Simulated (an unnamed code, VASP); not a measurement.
# BaTiO3: VASP beside the unnamed code

```
Ba Ti O
1.0
     3.98333    0.00000    0.00000
     0.00000    2.86259    2.87534
     0.00000   -2.86259    2.87534
Ba Ti O
1 1 3
Direct
  0.00000 0.00341 0.00341
  0.50000 0.51850 0.51850
  0.50000 0.97843 0.49135
  0.50000 0.49135 0.97843
  0.00000 0.48821 0.48821
```

Alike in both runs: task single point; functional PBE; k mesh 4 × 4 × 4; occupations gaussian, width 0.1 eV; no spin polarisation.

|  | VASP | unnamed code |
| --- | --- | --- |
| version | VASP 6.6.1 | unnamed code |
| potentials or method | VASP PAW PBE potentials, release 64 (Ba_sv, Ti_sv, O_h) | scalar-relativistic, plane waves, PAW |
| plane-wave cutoff (eV) | 1340 | 420 |
| valence electrons in the cell | 40 | 40 |

|  | VASP | unnamed code | unnamed code less VASP |
| --- | --- | --- | --- |
| gap on the k mesh at the Fermi level (eV) | 2.15 | 2.20 | +0.046 |
| least direct gap on the mesh (eV) | 2.57 | 2.58 | +0.012 |
| pressure (GPa) | 2.7 | 1.4 | -1.35 |
| traceless stress, the component that is largest in VASP (GPa) | -0.07 | 0.06 | +0.131 |
| rms of the force components (eV/Å) | 0.048 | 0.062 | +0.0139 |

Atom by atom the forces differ by 0.017 eV/Å (rms over components). With one functional, cell and mesh, what is left measures potentials, basis and numerics.

Neither program's run includes spin-orbit coupling.

How long it took:

|  | VASP | unnamed code |
| --- | --- | --- |
| wall time | not given | 3.9 s |
| run on | 1 core | 1 thread |
| processor | Intel Xeon Platinum 8375C (Ice Lake) | Arm Neoverse V1 |
| launch command | `mpirun -np 1 vasp_std > vasp.out` | `dft run input.yaml --threads 1 --pin off --max-ram 2560MiB --backend cpu --events-out ev --progress --plain --runs-dir out` |

Each run was timed once on a host shared with other jobs, which can slow it. A time includes anything else that the run computed. The unnamed code was a development build.
